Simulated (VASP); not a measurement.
Here is a VASP 6.6.1 calculation.

The input INCAR:

```
SYSTEM = PbSe
  ALGO = Normal
  EDIFF = 1E-6
  ENCUT = 500
  GGA = CA
  GGA_COMPAT = .False.
  ISIF = 2
  ISMEAR = 0
  LASPH = .True.
  LCHARG = .False.
  LREAL = .False.
  LWAVE = .False.
  NBANDS = 17
  NELM = 120
  PREC = Accurate
  SIGMA = 0.01
```

The input KPOINTS:

```
k-points
0
Gamma
  10 10 10
  0 0 0
```

Contents of POSCAR:

```
PbSe
1.0
    0.0000000000      3.0209146061      3.0209146061
    3.0209146061      0.0000000000      3.0209146061
    3.0209146061      3.0209146061      0.0000000000
Pb Se
1 1
Direct
    0.0000000000      0.0000000000      0.0000000000
    0.5000000000      0.5000000000      0.5000000000
```

Potentials or basis: VASP PAW LDA potentials, release 64 (Pb_d, Se).

Launch:

```bash
$ cat potpaw_LDA.64/Pb_d/POTCAR potpaw_LDA.64/Se/POTCAR > POTCAR
$ mpirun -np 1 vasp_std > vasp.out
```

Task: Estimate the band gap on the k mesh.

Result: 0.03 eV.

Task: What does it give for the pressure?

Result: 0.1 GPa.

Caveat: spin-orbit coupling is left out, which moves the levels of the heavy elements. A k mesh can miss the band edges.

Cost: the LDA single point behind this (2 atoms in its input) needed 15 s of wall time on one MPI rank of Intel Xeon 8481C. The host was shared with other jobs.
